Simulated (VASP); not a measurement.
# PbSe (Fm-3m) in VASP: notebook

The runs below take PbSe through single point, relaxation of cell and atoms, with B3LYP, PBE.

Everything below comes from runs of VASP 6.6.1. Logs are shortened: lines on timing, memory, paths and dates and some standing lists are left out, and cuts for length are marked.

### Step 1. The cell of the first run

The structure is cubic, space group Fm-3m (No. 225). The conventional cell has a = 6.241 Å, b = 6.241 Å, c = 6.241 Å, α = 90.00°, β = 90.00°, γ = 90.00°. Within 4.1 Å of Pb (site symmetry m-3m) lie 6 Se at 3.12 Å. Within 4.1 Å of Se (site symmetry m-3m) lie 6 Pb at 3.12 Å.

### Step 2. Single point, B3LYP

POSCAR

```
PbSe
1.0
    0.0000000000      3.1206779849      3.1206779849
    3.1206779849      0.0000000000      3.1206779849
    3.1206779849      3.1206779849      0.0000000000
Pb Se
1 1
Direct
    0.0000000000      0.0000000000      0.0000000000
    0.5000000000      0.5000000000      0.5000000000
```

INCAR.step1

```
SYSTEM = PbSe
ALGO = Normal
EDIFF = 1E-5
ENCUT = 520
GGA = PE
ISIF = 2
ISMEAR = -1
LASPH = .TRUE.
LCHARG = .FALSE.
LREAL = .FALSE.
LWAVE = .TRUE.
NBANDS = 17
NELM = 100
PREC = Accurate
SIGMA = 0.05
```

INCAR.step2

```
SYSTEM = PbSe
AEXX = 0.2
AGGAC = 0.81
AGGAX = 0.72
ALDAC = 0.19
ALGO = Normal
EDIFF = 1E-7
ENCUT = 520
GGA = B3
ISIF = 2
ISMEAR = -1
ISTART = 1
LASPH = .TRUE.
LCHARG = .FALSE.
LHFCALC = .TRUE.
LREAL = .FALSE.
LWAVE = .FALSE.
NBANDS = 17
NELM = 100
PREC = Accurate
PRECFOCK = Normal
SIGMA = 0.05
```

KPOINTS

```
k-points
0
G
  4 4 4
  0 0 0
```

Potentials or basis: VASP PAW PBE potentials, release 64 (Pb_d, Se).

Run with:

```bash
$ cat potpaw_PBE.64/Pb_d/POTCAR potpaw_PBE.64/Se/POTCAR > POTCAR
$ cp INCAR.step1 INCAR
$ mpirun -np 1 vasp_std > vasp.out
$ cp INCAR.step2 INCAR
$ mpirun -np 1 vasp_std > vasp.out
```

OUTCAR:

```text
SYSTEM = PbSe
   AEXX = 0.2
   EDIFF = 1E-7
   ENCUT = 520
   GGA = B3
   ISIF = 2
   ISMEAR = -1
   ISTART = 1
   LASPH = .TRUE.
   LHFCALC = .TRUE.
   LREAL = .FALSE.
   NELM = 100
   PREC = Accurate
   PRECFOCK = Normal

 ion  position               nearest neighbor table
   1  0.000  0.000  0.000-   2 3.12   2 3.12   2 3.12   2 3.12   2 3.12   2 3.12
   2  0.500  0.500  0.500-   1 3.12   1 3.12   1 3.12   1 3.12   1 3.12   1 3.12

  LATTYP: Found a face centered cubic cell.
 ALAT       =     6.2413559698

  Lattice vectors:

 A1 = (   0.0000000000,   3.1206779849,   3.1206779849)
 A2 = (   3.1206779849,   0.0000000000,   3.1206779849)
 A3 = (   3.1206779849,   3.1206779849,   0.0000000000)

Analysis of symmetry for initial positions (statically):
=====================================================================
 Subroutine PRICEL returns:
 Original cell was already a primitive cell.

 Routine SETGRP: Setting up the symmetry group for a
 face centered cubic supercell.

 Subroutine GETGRP returns: Found 48 space group operations
 (whereof 48 operations were pure point group operations)
 out of a pool of 48 trial point group operations.

The static configuration has the point symmetry O_h .

Analysis of symmetry for dynamics (positions and initial velocities):
=====================================================================
 Subroutine PRICEL returns:
 Original cell was already a primitive cell.

 Routine SETGRP: Setting up the symmetry group for a
 face centered cubic supercell.

 Subroutine GETGRP returns: Found 48 space group operations
 (whereof 48 operations were pure point group operations)
 out of a pool of 48 trial point group operations.

The dynamic configuration has the point symmetry O_h .

 Subroutine INISYM returns: Found 48 space group operations
 (whereof 48 operations are pure point group operations),
 and found     1 'primitive' translations

----------------------------------------------------------------------------------------

                                     Primitive cell

  volume of cell :      60.7823

  direct lattice vectors                    reciprocal lattice vectors
     0.000000000  3.120677985  3.120677985    -0.160221594  0.160221594  0.160221594
     3.120677985  0.000000000  3.120677985     0.160221594 -0.160221594  0.160221594
     3.120677985  3.120677985  0.000000000     0.160221594  0.160221594 -0.160221594

  length of vectors
     4.413305130  4.413305130  4.413305130     0.277511941  0.277511941  0.277511941

  position of ions in fractional coordinates (direct lattice)
     0.000000000  0.000000000  0.000000000
     0.500000000  0.500000000  0.500000000

  ion indices of the primitive-cell ions
   primitive index   ion index
                 1           1
                 2           2

----------------------------------------------------------------------------------------

 KPOINTS: k-points

Automatic generation of k-mesh.
 Grid dimensions read from file:
 generate k-points for:    4    4    4

 Generating k-lattice:

  Cartesian coordinates                     Fractional coordinates (reciprocal lattice)
    -0.040055398  0.040055398  0.040055398     0.250000000  0.000000000  0.000000000
     0.040055398 -0.040055398  0.040055398     0.000000000  0.250000000  0.000000000
     0.040055398  0.040055398 -0.040055398     0.000000000  0.000000000  0.250000000

  Length of vectors
     0.069377985  0.069377985  0.069377985

  Shift w.r.t. Gamma in fractional coordinates (k-lattice)
     0.000000000  0.000000000  0.000000000

 Subroutine IBZKPT returns following result:
 ===========================================

 Found      8 irreducible k-points:

 Following reciprocal coordinates:
            Coordinates               Weight
  0.000000  0.000000  0.000000      1.000000
  0.250000  0.000000  0.000000      8.000000
  0.500000  0.000000  0.000000      4.000000
  0.250000  0.250000  0.000000      6.000000
  0.500000  0.250000  0.000000     24.000000
 -0.250000  0.250000  0.000000     12.000000
  0.500000  0.500000  0.000000      3.000000
 -0.250000  0.500000  0.250000      6.000000
   k-points           NKPTS =      8   k-points in BZ     NKDIM =     64   number of bands    NBANDS=     17
   number of dos      NEDOS =    301   number of ions     NIONS =      2
   total plane-waves  NPLWV =  46656
   dimension x,y,z NGX =    36 NGY =   36 NGZ =   36
   dimension x,y,z NGXF=    72 NGYF=   72 NGZF=   72
   ions per type =               1   1
   NGX,Y,Z   is equivalent  to a cutoff of  13.56, 13.56, 13.56 a.u.
   NGXF,Y,Z  is equivalent  to a cutoff of  27.12, 27.12, 27.12 a.u.
 SYSTEM =  PbSe
   PREC   = accura    normal or accurate (medium, high low for compatibility)
   ISTART =      1    job   : 0-new  1-cont  2-samecut
   ICHARG =      0    charge: 1-file 2-atom 10-const
   ISPIN  =      1    spin polarized calculation?
   LNONCOLLINEAR =      F non collinear calculations
[... 41 lines left out ...]
   LEPSILON=     F    determine dielectric tensor
   LRPA    =     F    only Hartree local field effects (RPA)
 non-spin polarized calculation
  energy-cutoff  :      520.00
  volume of cell :       60.78
 maximum number of plane-waves:      1660
 NGX is ok and might be reduce to    36

 number of electron      20.0000001 magnetization

 Free energy of the ion-electron system (eV)
  ---------------------------------------------------
  ext. energy  EPLUGINS =         0.00000000
  ---------------------------------------------------
  free energy    TOTEN  =        -9.32025257 eV

  energy without entropy =       -9.32025246  energy(sigma->0) =       -9.32025252

 E-fermi :   4.7458     XC(G=0):  -7.3564

 val. band max:        4.0245786744   @ k =   0.5000   0.0000   0.0000
 cond. band min:       5.4670419620   @ k =   0.5000   0.0000   0.0000
 fundamental gap:      1.4424632876
 Fermi energy:         4.7458031569

 k-point     1 :       0.0000    0.0000    0.0000
  band No.  band energies     occupation
      1     -14.1897      2.00000
      2     -14.1897      2.00000
      3     -14.1847      2.00000
      4     -14.1847      2.00000
      5     -14.1847      2.00000
      6     -10.2289      2.00000
[... 9 lines left out ...]
     16      12.0054      0.00000
     17      13.6301      0.00000

 k-point     2 :       0.2500    0.0000    0.0000
  band No.  band energies     occupation
      1     -14.1998      2.00000
      2     -14.1998      2.00000
      3     -14.1832      2.00000
      4     -14.1726      2.00000
      5     -14.1726      2.00000
      6      -9.8018      2.00000
[... 9 lines left out ...]
     16      13.2101      0.00000
     17      16.5357      0.00000

 k-point     3 :       0.5000    0.0000    0.0000
  band No.  band energies     occupation
      1     -14.2105      2.00000
      2     -14.2105      2.00000
      3     -14.1821      2.00000
      4     -14.1598      2.00000
      5     -14.1598      2.00000
      6      -9.2183      2.00000
[... 9 lines left out ...]
     16      15.6895      0.00000
     17      15.6895      0.00000

 k-point     4 :       0.2500    0.2500    0.0000
  band No.  band energies     occupation
      1     -14.2284      2.00000
      2     -14.1915      2.00000
      3     -14.1823      2.00000
      4     -14.1678      2.00000
      5     -14.1678      2.00000
      6      -9.6510      2.00000
[... 9 lines left out ...]
     16      15.0067      0.00000
     17      15.0069      0.00000

 k-point     5 :       0.5000    0.2500    0.0000
  band No.  band energies     occupation
      1     -14.2479      2.00000
      2     -14.1916      2.00000
      3     -14.1852      2.00000
      4     -14.1625      2.00000
      5     -14.1560      2.00000
      6      -9.0704      2.00000
[... 9 lines left out ...]
     16      16.2465      0.00000
     17      16.7967      0.00000

 k-point     6 :      -0.2500    0.2500    0.0000
  band No.  band energies     occupation
      1     -14.2202      2.00000
      2     -14.2035      2.00000
      3     -14.1761      2.00000
      4     -14.1680      2.00000
      5     -14.1664      2.00000
      6      -9.2662      2.00000
[... 9 lines left out ...]
     16      14.9478      0.00000
     17      15.7959      0.00000

 k-point     7 :       0.5000    0.5000    0.0000
  band No.  band energies     occupation
      1     -14.2891      2.00000
      2     -14.1985      2.00000
      3     -14.1750      2.00000
      4     -14.1500      2.00000
      5     -14.1500      2.00000
      6      -8.9019      2.00000
[... 9 lines left out ...]
     16      16.8195      0.00000
     17      18.1419      0.00000

 k-point     8 :      -0.2500    0.5000    0.2500
  band No.  band energies     occupation
      1     -14.2608      2.00000
      2     -14.1918      2.00000
      3     -14.1749      2.00000
      4     -14.1749      2.00000
      5     -14.1499      2.00000
      6      -8.8695      2.00000
[... 9 lines left out ...]
     16      17.1178      0.00000
     17      17.9843      0.00000

------------------------ aborting loop because EDIFF is reached ----------------------------------------

  FORCE on cell =-STRESS in cart. coord.  units (eV):
  Direction    XX          YY          ZZ          XY          YZ          ZX
  --------------------------------------------------------------------------------------
  -------------------------------------------------------------------------------------
  Total        0.4427385      0.4427385      0.4427385      0.0000000      0.0000000      0.0000000
  in kB       11.6702731     11.6702731     11.6702731      0.0000000      0.0000000      0.0000000
  external PRESSURE =      11.6702731 kB  Pullay stress =       0.0000000 kB

 VOLUME and BASIS-vectors are now :
 -----------------------------------------------------------------------------
  energy-cutoff  :      520.00
  volume of cell :       60.78
      direct lattice vectors                 reciprocal lattice vectors
     0.000000000  3.120677985  3.120677985    -0.160221594  0.160221594  0.160221594
     3.120677985  0.000000000  3.120677985     0.160221594 -0.160221594  0.160221594
     3.120677985  3.120677985  0.000000000     0.160221594  0.160221594 -0.160221594

 POSITION                                       TOTAL-FORCE (eV/Angst)
 -----------------------------------------------------------------------------------
      0.00000      0.00000      0.00000         0.000000      0.000000      0.000000
      3.12068      3.12068      3.12068         0.000000      0.000000      0.000000
 -----------------------------------------------------------------------------------
    total drift:                                0.000000     -0.000000     -0.000000

  FREE ENERGIE OF THE ION-ELECTRON SYSTEM (eV)
  ---------------------------------------------------
  free  energy   TOTEN  =        -9.3202525694 eV

  energy  without entropy=       -9.3202524645  energy(sigma->0) =       -9.32025252
```

Run time: 31 min. Hardware: 1 thread of AMD EPYC 7R43 (Zen 3), shared host; peak memory 0.18 GiB.

Results:

* Free energy: -9.3203 eV
* Pressure: 1.2 GPa
* Band gap on the k mesh: 1.44 eV

Caveat: the k points lie up to 0.44 Å⁻¹ apart; the PAW data sets were made with another functional, which shifts forces and pressure a little; spin-orbit coupling is left out, which moves the levels of the heavy elements. A k mesh can miss the band edges.

### Step 3. Relaxation of cell and atoms, PBE, non-collinear spin, zero start, spin-orbit coupling (31.54 Å³/atom)

This run uses another cell than the first one, of 31.54 Å³/atom.

POSCAR

```
PbSe
1.0
    0.0000000000      3.1594481354      3.1594481354
    3.1594481354      0.0000000000      3.1594481354
    3.1594481354      3.1594481354      0.0000000000
Pb Se
1 1
Direct
    0.0000000000      0.0000000000      0.0000000000
    0.5000000000      0.5000000000      0.5000000000
```

INCAR.step1

```
GGA = PE
LSORBIT = T
MAGMOM = 0 0 0 0 0 0
LORBIT = 11
ISMEAR = 0
SIGMA = 0.03
LWAVE = F
LCHARG = F
NSW = 80
PREC = Accurate
LASPH = T
LREAL = F
ALGO = Normal
EDIFF = 1E-6
NELM = 200
GGA_COMPAT = F
IBRION = 2
ISIF = 3
EDIFFG = -0.005
NELMIN = 4
ENCUT = 360
EFERMI = MIDGAP
POTIM = 0.5
```

INCAR.step3

```
GGA = PE
LSORBIT = T
MAGMOM = 0 0 0 0 0 0
LORBIT = 11
ISMEAR = 0
SIGMA = 0.03
LWAVE = F
LCHARG = F
PREC = Accurate
LASPH = T
LREAL = F
ALGO = Normal
EDIFF = 1E-6
NELM = 200
GGA_COMPAT = F
ISIF = 2
ENCUT = 360
EFERMI = MIDGAP
```

KPOINTS

```
Automatic mesh
0
Gamma
  5 5 5
  0 0 0
```

Potentials or basis: VASP PAW PBE potentials, release 64 (Pb_d, Se).

Run with:

```bash
$ cat potpaw_PBE.64/Pb_d/POTCAR potpaw_PBE.64/Se/POTCAR > POTCAR
$ cp INCAR.step1 INCAR
$ cp POSCAR.step1 POSCAR
$ mpirun -np 1 vasp_ncl > vasp.out
$ cp CONTCAR POSCAR
$ mpirun -np 1 vasp_ncl > vasp.out
$ cp CONTCAR POSCAR
$ cp INCAR.step3 INCAR
$ mpirun -np 1 vasp_ncl > vasp.out
```

Wall time 78 s (1 thread of Intel Xeon 6975P-C (Granite Rapids), shared host); peak memory 0.24 GiB.

The run converged. Its results:

| Property | Result |
| --- | --- |
| Free energy | -8.6228 eV |
| Relaxed volume | 29.69 Å³/atom |
| Relaxed cell | a = 4.379 Å, b = 4.379 Å, c = 4.379 Å, α = 60.00°, β = 60.00°, γ = 60.00° |
| Space group after relaxing (to 0.1 Å) | Fm-3m (No. 225) |
| Energy gained by relaxing | 11.7 meV/atom |
| Ionic steps | 5 |
| Pressure after relaxing | 0.0 GPa |
| Net moment | 0.00 μB per cell |
| Valence electrons inside the program's atomic spheres | Pb 11.85; Se 3.79 |

Step by step:
```tsv
step	energy change (eV)	largest force (eV/Å)	pressure (GPa)	volume (Å³)
1	0.0000	0.0000	-2.43	63.08
2	-0.0271	0.0000	0.58	58.82
3	-0.0284	0.0000	0.00	59.52
4	-0.0234	0.0000	-0.08	59.52
5	-0.0234	0.0000	0.02	59.38
```

Final structure:
```
CELL_PARAMETERS angstrom
0.00000 3.09654 3.09654
3.09654 0.00000 3.09654
3.09654 3.09654 0.00000
ATOMIC_POSITIONS crystal
Pb 0.00000 0.00000 0.00000
Se 0.50000 0.50000 0.50000
```

Moments on the atoms (μB; x, y, z):
```
Pb  0.00 0.00 0.00
Se  0.00 0.00 0.00
```

Caveat: this odd mesh misses L, so gap, dielectric constants and Born charges aren't listed.

### Step 4. Relaxation of cell and atoms, PBE, non-collinear spin, zero start, spin-orbit coupling (31.54 Å³/atom)

This run uses another cell than the first one, of 31.54 Å³/atom.

POSCAR is that of step 3.

INCAR.step1, as its differences from that of step 3:

```diff
@@ -13,3 +13,3 @@
 ALGO = Normal
-EDIFF = 1E-6
+EDIFF = 1E-7
 NELM = 200
@@ -18,5 +18,5 @@
 ISIF = 3
-EDIFFG = -0.005
+EDIFFG = -0.002
 NELMIN = 4
-ENCUT = 360
+ENCUT = 620
 EFERMI = MIDGAP
```

INCAR.step4

```
GGA = PE
LSORBIT = T
MAGMOM = 0 0 0 0 0 0
LORBIT = 11
ISMEAR = 0
SIGMA = 0.03
LWAVE = F
LCHARG = F
PREC = Accurate
LASPH = T
LREAL = F
ALGO = Normal
EDIFF = 1E-7
NELM = 200
GGA_COMPAT = F
ISIF = 2
ENCUT = 620
EFERMI = MIDGAP
```

KPOINTS

```
Automatic mesh
0
Gamma
  8 8 8
  0 0 0
```

Run with:

```bash
$ cat potpaw_PBE.64/Pb_d/POTCAR potpaw_PBE.64/Se/POTCAR > POTCAR
$ cp INCAR.step1 INCAR
$ cp POSCAR.step1 POSCAR
$ mpirun -np 1 vasp_ncl > vasp.out
$ cp CONTCAR POSCAR
$ mpirun -np 1 vasp_ncl > vasp.out
$ cp CONTCAR POSCAR
$ mpirun -np 1 vasp_ncl > vasp.out
$ cp CONTCAR POSCAR
$ cp INCAR.step4 INCAR
$ mpirun -np 1 vasp_ncl > vasp.out
```

Wall time 12 min (1 thread of Intel Xeon 6975P-C (Granite Rapids), shared host); peak memory 0.46 GiB.

It converged, with:

```
Free energy                                           : -8.6189 eV
Relaxed volume                                        : 29.96 Å³/atom
Relaxed cell                                          : a = 4.393 Å, b = 4.393 Å, c = 4.393 Å, α = 60.00°, β = 60.00°, γ = 60.00°
Space group after relaxing (to 0.1 Å)                 : Fm-3m (No. 225)
Energy gained by relaxing                             : 10.6 meV/atom
Ionic steps                                           : 20
Pressure after relaxing                               : 0.0 GPa
Net moment                                            : 0.00 μB per cell
Valence electrons inside the program's atomic spheres : Pb 11.84; Se 3.79
```

Step by step:
```
step  energy change (eV)  largest force (eV/Å)  pressure (GPa)  volume (Å³)
   1              0.0000                0.0000           -2.07        63.08
   2             -0.0206                0.0000            0.37        59.43
   3             -0.0212                0.0000            0.01        59.91
   4             -0.0212                0.0000           -0.03        59.98
   5             -0.0212                0.0000           -0.03        59.97
   6             -0.0212                0.0000           -0.03        59.97
   7             -0.0212                0.0000           -0.03        59.97
   8             -0.0212                0.0000           -0.03        59.97
   9             -0.0212                0.0000           -0.03        59.97
  10             -0.0212                0.0000           -0.03        59.97
  11             -0.0212                0.0000           -0.03        59.97
  12             -0.0212                0.0000           -0.03        59.97
  13             -0.0212                0.0000           -0.03        59.97
  14             -0.0212                0.0000           -0.03        59.96
  15             -0.0212                0.0000           -0.02        59.96
  16             -0.0212                0.0000           -0.01        59.94
  17             -0.0212                0.0000            0.01        59.91
  18             -0.0212                0.0000            0.00        59.93
  19             -0.0211                0.0000            0.00        59.93
  20             -0.0211                0.0000            0.00        59.93
```

Final structure:
```
Pb Se
1.0
     0.00000    3.10598    3.10598
     3.10598    0.00000    3.10598
     3.10598    3.10598    0.00000
Pb Se
1 1
Direct
  0.00000 0.00000 0.00000
  0.50000 0.50000 0.50000
```

Moments on the atoms (μB; x, y, z):
```
Pb  0.00 0.00 0.00
Se  0.00 0.00 0.00
```

### Step 5. Overview

| task | level | spin | cell | k mesh | cutoff (eV) | smearing | dipole correction | grid for exact exchange (PRECFOCK) | share of exact exchange | tolerance level | purpose | pressure (GPa) | moment (μB) | relaxed volume (Å³/atom) |
| --- | --- | --- | --- | --- | --- | --- | --- | --- | --- | --- | --- | --- | --- | --- |
| single point | B3LYP | off | a = 4.413 Å, angles 60.0°, 2 atoms | 4 × 4 × 4 | 520 | fermi-dirac 0.05 eV | no | Normal | 0.2 | - | - | 1.2 | - | - |
| relaxation of cell and atoms | PBE | non-collinear, zero start, SOC | relaxed from a = 4.468 Å, angles 60.0°, 2 atoms | 5 × 5 × 5 | 360 | gaussian 0.03 eV | - | - | - | screening | cell | 0.0 | 0.00 | 29.69 |
| relaxation of cell and atoms | PBE | non-collinear, zero start, SOC | relaxed from a = 4.468 Å, angles 60.0°, 2 atoms | 8 × 8 × 8 | 620 | gaussian 0.03 eV | - | - | - | screening | cell | 0.0 | 0.00 | 29.96 |

Alike in all rows: potentials or basis VASP PAW PBE potentials, release 64 (Pb_d, Se).

Caveats: some runs use coarse meshes; the PAW data sets were made with another functional, which shifts forces and pressure a little (at least some runs); spin-orbit coupling is left out, which moves the levels of the heavy elements (at least some runs).

Total energies depend on the potentials used, so only differences within one code and one set of settings carry meaning.
